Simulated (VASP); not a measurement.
# PtSe2 in VASP: single point with PBE+D3(BJ)

Aim: the single point of PtSe2 with PBE+D3(BJ).

Program: VASP 6.6.1. These are calculated values, not measurements. Logs are shortened: lines on timing, memory, paths and dates and some standing lists are left out, and cuts for length are marked.

## 1. The cell of the first run

The cell holds a sheet with vacuum, 3 atoms: a = 3.707 Å, b = 3.707 Å, c = 29.040 Å, α = 90.00°, β = 90.00°, γ = 120.00°.

## 2. Single point, PBE+D3(BJ)

The input, INCAR:

```
PREC = Accurate
ENCUT = 400
EDIFF = 1E-6
ISMEAR = 0
SIGMA = 0.03
LREAL = False
LASPH = True
NELM = 120
ALGO = Normal
ISIF = 2
LWAVE = False
LCHARG = False
LDIPOL = True
IDIPOL = 3
DIPOL = 0.5 0.5 0.286
GGA = PE
IVDW = 12
NBANDS = 18
GGA_COMPAT = False
NELMDL = -8
```

The input, KPOINTS:

```
Automatic mesh
0
Gamma
  12 12 1
```

The input, POSCAR:

```
PtSe2
1.0
    3.7069206281      0.0000000000      0.0000000000
   -1.8534603140      3.2102874337      0.0000000000
    0.0000000000      0.0000000000     29.0400000030
Se Pt
2 1
Direct
    0.3333333333      0.6666666667      0.2405458495
    0.6666666667      0.3333333333      0.3317682000
    0.0000000000      0.0000000000      0.2861570248
```

Potentials or basis: VASP PAW PBE potentials, release 64 (Se, Pt).

Command:

```console
$ cat potpaw_PBE.64/Se/POTCAR potpaw_PBE.64/Pt/POTCAR > POTCAR
$ mpirun -np 1 vasp_std > vasp.out
```

OUTCAR:

```text
PREC = Accurate
   ENCUT = 400
   EDIFF = 1E-6
   ISMEAR = 0
   LREAL = False
   LASPH = True
   NELM = 120
   ISIF = 2
   GGA = PE
   IVDW = 12
   NELMDL = -8
 IVDW          = 12

 ion  position               nearest neighbor table
   1  0.333  0.667  0.241-   3 2.52   3 2.52   3 2.52
   2  0.667  0.333  0.332-   3 2.52   3 2.52   3 2.52
   3  0.000  0.000  0.286-   2 2.52   2 2.52   2 2.52   1 2.52   1 2.52   1 2.52

  LATTYP: Found a hexagonal cell.
 ALAT       =     3.7069206281
 C/A-ratio  =     7.8339956305

  Lattice vectors:

 A1 = (   3.7069206281,   0.0000000000,   0.0000000000)
 A2 = (  -1.8534603140,   3.2102874337,   0.0000000000)
 A3 = (   0.0000000000,   0.0000000000,  29.0400000030)

Analysis of symmetry for initial positions (statically):
=====================================================================
 Subroutine PRICEL returns:
 Original cell was already a primitive cell.

 Routine SETGRP: Setting up the symmetry group for a
 hexagonal supercell.

 Subroutine GETGRP returns: Found 12 space group operations
 (whereof  6 operations were pure point group operations)
 out of a pool of 24 trial point group operations.

The static configuration has the point symmetry C_3v.
 The point group associated with its full space group is D_3d.

Analysis of symmetry for dynamics (positions and initial velocities):
=====================================================================
 Subroutine PRICEL returns:
 Original cell was already a primitive cell.

 Routine SETGRP: Setting up the symmetry group for a
 hexagonal supercell.

 Subroutine GETGRP returns: Found 12 space group operations
 (whereof  6 operations were pure point group operations)
 out of a pool of 24 trial point group operations.

The dynamic configuration has the point symmetry C_3v.
 The point group associated with its full space group is D_3d.

 Subroutine INISYM returns: Found 12 space group operations
 (whereof  6 operations are pure point group operations),
 and found     1 'primitive' translations

----------------------------------------------------------------------------------------

                                     Primitive cell

  volume of cell :     345.5842

  direct lattice vectors                    reciprocal lattice vectors
     3.706920628  0.000000000  0.000000000     0.269765690  0.155749294  0.000000000
    -1.853460314  3.210287434  0.000000000     0.000000000  0.311498587  0.000000000
     0.000000000  0.000000000 29.040000003     0.000000000  0.000000000  0.034435262

  length of vectors
     3.706920628  3.706920628 29.040000003     0.311498587  0.311498587  0.034435262

  position of ions in fractional coordinates (direct lattice)
     0.333333333  0.666666667  0.240545850
     0.666666667  0.333333333  0.331768200
     0.000000000  0.000000000  0.286157025

  ion indices of the primitive-cell ions
   primitive index   ion index
                 1           1
                 2           2
                 3           3

----------------------------------------------------------------------------------------

 KPOINTS: Automatic mesh

Automatic generation of k-mesh.
 Grid dimensions read from file:
 generate k-points for:   12   12    1

 Generating k-lattice:

  Cartesian coordinates                     Fractional coordinates (reciprocal lattice)
     0.022480474  0.012979108  0.000000000     0.083333333  0.000000000  0.000000000
     0.000000000  0.025958216  0.000000000     0.000000000  0.083333333  0.000000000
     0.000000000  0.000000000  0.034435262     0.000000000  0.000000000  1.000000000

  Length of vectors
     0.025958216  0.025958216  0.034435262

  Shift w.r.t. Gamma in fractional coordinates (k-lattice)
     0.000000000  0.000000000  0.000000000

 Subroutine IBZKPT returns following result:
 ===========================================

 Found     19 irreducible k-points:

 Following reciprocal coordinates:
            Coordinates               Weight
  0.000000  0.000000  0.000000      1.000000
  0.083333  0.000000  0.000000      6.000000
  0.166667  0.000000  0.000000      6.000000
  0.250000  0.000000  0.000000      6.000000
  0.333333  0.000000  0.000000      6.000000
  0.416667 -0.000000  0.000000      6.000000
[... 11 lines left out ...]
  0.333333  0.250000  0.000000     12.000000
  0.333333  0.333333  0.000000      2.000000
   k-points           NKPTS =     19   k-points in BZ     NKDIM =     19   number of bands    NBANDS=     18
   number of dos      NEDOS =    301   number of ions     NIONS =      3
   total plane-waves  NPLWV = 110592
   dimension x,y,z NGX =    24 NGY =   24 NGZ =  192
   dimension x,y,z NGXF=    48 NGYF=   48 NGZF=  384
   ions per type =               2   1
   NGX,Y,Z   is equivalent  to a cutoff of  10.76, 10.76, 10.99 a.u.
   NGXF,Y,Z  is equivalent  to a cutoff of  21.53, 21.53, 21.98 a.u.
 SYSTEM =  unknown system
   PREC   = accura    normal or accurate (medium, high low for compatibility)
   ISTART =      0    job   : 0-new  1-cont  2-samecut
   ICHARG =      2    charge: 1-file 2-atom 10-const
   ISPIN  =      1    spin polarized calculation?
   LNONCOLLINEAR =      F non collinear calculations
   LSORBIT =      F    spin-orbit coupling
   LASPH  =      T    aspherical Exc in radial PAW
   ENCUT  =  400.0 eV  29.40 Ry    5.42 a.u.   6.05  6.05 47.36*2*pi/ulx,y,z
   NELM   =    120;   NELMIN=  2; NELMDL= -8     # of ELM steps
   EDIFF  = 0.1E-05   stopping-criterion for ELM
   LREAL  =      F    real-space projection
   EDIFFG = 0.1E-04   stopping-criterion for IOM
   NSW    =      0    number of steps for IOM
   IBRION =     -1    ionic relax: 0-MD 1-quasi-New 2-CG
   NFREE  =      0    steps in history (QN), initial steepest desc. (CG)
   ISIF   =      2    stress and relaxation
   ISYM   =      2    0-nonsym 1-usesym 2-fastsym
   POTIM  = 0.5000    time-step for ionic-motion
   TEBEG  =    0.0;   TEEND  =   0.0 temperature during run
   PSTRESS=    0.0 pullay stress
   NELECT =      22.0000    total number of electrons
   NUPDOWN=      -1.0000    fix difference up-down
   EMIN   =  10.00;   EMAX   =-10.00  energy-range for DOS
   EFERMI =   0.00;   METHOD = LEGACY
   ISMEAR =     0;   SIGMA  =   0.03  broadening in eV -4-tet -1-fermi 0-gaus
   EFERMI_NEDOS =   21; number of points for ismear=-14 and -15
   IALGO  =     38    algorithm
   IMIX   =      4    mixing-type and parameters
     AMIX     =   0.40;   BMIX     =  1.00
     AMIX_MAG =   1.60;   BMIX_MAG =  1.00
  volume/ion in A,a.u.               =     115.19       777.37
  Fermi-wavevector in a.u.,A,eV,Ry     =   0.653679  1.235274  5.813716  0.427296
  Thomas-Fermi vector in A             =   1.723995
   LORBIT       =      0    0 simple, 1 ext, 2 COOP (PROOUT), +10 PAW based schemes
   GGA     = PE    functional components
   LHFCALC =     F    Hartree Fock is set to
   AEXX    =    0.0000 exact exchange contribution
   IVDW    =    12    specifies the selected vdW correction
   LEPSILON=     F    determine dielectric tensor
   LRPA    =     F    only Hartree local field effects (RPA)
 non-spin polarized calculation
 Gauss-broadening in eV      SIGMA  =   0.03
  energy-cutoff  :      400.00
  volume of cell :      345.58
 maximum number of plane-waves:      6378
   NGX = 13   NGY = 13   NGZ = 95

 dipolmoment           0.000000      0.000000     -0.000001 electrons x Angstroem

 number of electron      21.9999999 magnetization

 dipolmoment           0.000000      0.000000      0.000006 electrons x Angstroem

 Free energy of the ion-electron system (eV)
  ---------------------------------------------------
  ext. energy  EPLUGINS =         0.00000000
  ---------------------------------------------------
  free energy    TOTEN  =       -14.28729790 eV

  energy without entropy =      -14.28729790  energy(sigma->0) =      -14.28729790

 E-fermi :  -3.5432     XC(G=0):  -2.3521

 val. band max:       -3.6973601367   @ k =   0.0833   0.0000   0.0000
 cond. band min:      -2.3288468657   @ k =   0.2500   0.0000   0.0000
 fundamental gap:      1.3685132711
 Fermi energy:        -3.5431579932

 k-point     1 :       0.0000    0.0000    0.0000
  band No.  band energies     occupation
      1     -17.7460      2.00000
      2     -15.9813      2.00000
      3      -8.8525      2.00000
      4      -8.7943      2.00000
      5      -8.7943      2.00000
      6      -6.5809      2.00000
[... 10 lines left out ...]
     17       1.9436      0.00000
     18       2.4069      0.00000

 k-point     2 :       0.0833    0.0000    0.0000
  band No.  band energies     occupation
      1     -17.6709      2.00000
      2     -15.9847      2.00000
      3      -8.8138      2.00000
      4      -8.7740      2.00000
      5      -8.7494      2.00000
      6      -6.6854      2.00000
[... 10 lines left out ...]
     17       2.2970      0.00000
     18       2.5418      0.00000

 k-point     3 :       0.1667    0.0000    0.0000
  band No.  band energies     occupation
      1     -17.4551      2.00000
      2     -15.9951      2.00000
      3      -8.8367      2.00000
      4      -8.6311      2.00000
      5      -8.5597      2.00000
      6      -7.0695      2.00000
[... 10 lines left out ...]
     17       2.6194      0.00000
     18       2.7273      0.00000

 k-point     4 :       0.2500    0.0000    0.0000
  band No.  band energies     occupation
      1     -17.1298      2.00000
      2     -16.0128      2.00000
      3      -8.8419      2.00000
      4      -8.4910      2.00000
      5      -8.3131      2.00000
      6      -7.6429      2.00000
[... 270 lines left out ...]
      4      -8.5540      2.00000
      5      -8.1215      2.00000
      6      -7.4404      2.00000
[... 10 lines left out ...]
     17       4.7284      0.00000
     18       4.7934      0.00000

 k-point    18 :       0.3333    0.2500    0.0000
  band No.  band energies     occupation
      1     -16.1485      2.00000
      2     -16.0769      2.00000
      3      -9.2270      2.00000
      4      -8.5885      2.00000
      5      -8.2127      2.00000
      6      -7.2827      2.00000
[... 10 lines left out ...]
     17       4.9443      0.00000
     18       5.3809      0.00000

 k-point    19 :       0.3333    0.3333    0.0000
  band No.  band energies     occupation
      1     -16.0818      2.00000
      2     -16.0817      2.00000
      3      -8.9849      2.00000
      4      -8.6093      2.00000
      5      -8.6093      2.00000
      6      -7.1772      2.00000
[... 10 lines left out ...]
     17       5.0751      0.00000
     18       5.3093      0.00000

------------------------ aborting loop because EDIFF is reached ----------------------------------------

 vacuum level on the upper side and lower side of the slab       (xc-potential included)        -0.006        -0.007

 Edisp (eV)   -0.89590

 E8    (eV) :    -0.4116

  FORCE on cell =-STRESS in cart. coord.  units (eV):
  Direction    XX          YY          ZZ          XY          YZ          ZX
  --------------------------------------------------------------------------------------
  -------------------------------------------------------------------------------------
  Total      -0.03313    -0.03313    -0.02894    -0.00000     0.00000    -0.00000
  in kB      -0.15361    -0.15361    -0.13419    -0.00000     0.00000    -0.00000
  external pressure =       -0.15 kB  Pullay stress =        0.00 kB

 VOLUME and BASIS-vectors are now :
 -----------------------------------------------------------------------------
  energy-cutoff  :      400.00
  volume of cell :      345.58
      direct lattice vectors                 reciprocal lattice vectors
     3.706920628  0.000000000  0.000000000     0.269765690  0.155749294  0.000000000
    -1.853460314  3.210287434  0.000000000     0.000000000  0.311498587  0.000000000
     0.000000000  0.000000000 29.040000003     0.000000000  0.000000000  0.034435262

 POSITION                                       TOTAL-FORCE (eV/Angst)
 -----------------------------------------------------------------------------------
     -0.00000      2.14019      6.98545        -0.000000      0.000000     -0.000131
      1.85346      1.07010      9.63455         0.000000     -0.000000      0.000131
      0.00000      0.00000      8.31000        -0.000000      0.000000      0.000000
 -----------------------------------------------------------------------------------
    total drift:                               -0.000000     -0.000000      0.000039

  FREE ENERGIE OF THE ION-ELECTRON SYSTEM (eV)
  ---------------------------------------------------
  free  energy   TOTEN  =       -15.1831945006 eV

  energy  without entropy=      -15.1831945006  energy(sigma->0) =      -15.18319450

 vacuum level on the upper side and lower side of the slab         1.947         1.947
```

It took 2.7 min on 1 thread of Intel Xeon 8481C, shared host; peak memory 0.34 GiB.

What came out:

* Free energy: -15.1832 eV
* Band gap on the k mesh: 1.37 eV (least direct gap 1.66 eV)
* Dispersion energy per atom: -0.299 eV

Levels at points of the mesh, in eV from the valence-band top:
```
           k point  band 8  band 9  band 10  band 11  band 12  band 13  band 14  band 15
(0.00, 0.00, 0.00)   -1.31   -0.68     0.00     0.00     2.96     2.96     4.50     5.20
(0.50, 0.00, 0.00)   -2.32   -1.97    -1.80    -1.47     2.40     2.69     4.66     6.15
```

Caveat: spin-orbit coupling is left out, which moves the levels of the heavy elements.
